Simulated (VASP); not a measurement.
A run of VASP 6.6.1 is set up as follows.

File INCAR:

```
SYSTEM = La3AlN4
ALGO = Normal
EDIFF = 1E-6
ENCUT = 520
GGA = PE
ISIF = 2
ISMEAR = -1
LASPH = .True.
LCHARG = .False.
LREAL = .False.
LWAVE = .False.
NBANDS = 38
NELM = 80
PREC = Accurate
SIGMA = 0.02
```

The input KPOINTS:

```
k-points
0
Gamma
  4 6 4
  0 0 0
```

File POSCAR:

```
La3AlN4
1.0
    5.7888358309      0.0000000000      0.0659197169
    0.0000000000      3.7876318998      0.0000000000
    0.0699181254      0.0000000000      6.8695052805
Al La N
1 3 4
Direct
    0.0026346661      0.0000000000      0.6479386510
    0.0108334088      0.5000000000      0.1606732975
    0.5290324290      0.5000000000      0.8296922009
    0.5099229869      0.0000000000      0.3661188612
    0.6777565183      0.0000000000      0.6754731580
    0.5945160904      0.5000000000      0.1745334096
    0.0998211873      0.5000000000      0.7787815314
    0.0754827131      0.0000000000      0.3667888904
```

Potentials or basis: VASP PAW PBE potentials, release 64 (Al, La, N).

The run is started by

```sh
$ cat potpaw_PBE.64/Al/POTCAR potpaw_PBE.64/La/POTCAR potpaw_PBE.64/N/POTCAR > POTCAR
$ mpirun -np 1 vasp_std > vasp.out
```

(1) What does it give for the pressure?

(2) What does it give for the band gap on the k mesh?

(3) Predict the largest force.

## Answers

(1) -0.2 GPa.

(2) 0.73 eV (least direct gap 1.29 eV).

(3) 0.013 eV/Å.

Caveat: semilocal functionals underestimate gaps, and a narrow one can read as zero; spin-orbit coupling is left out, which moves the levels of the heavy elements.

Cost: the PBE single point behind this (8 atoms in its input) needed 9 min of wall time on one MPI rank of Intel Xeon 8259CL. The host was shared with other jobs, which can slow a run.
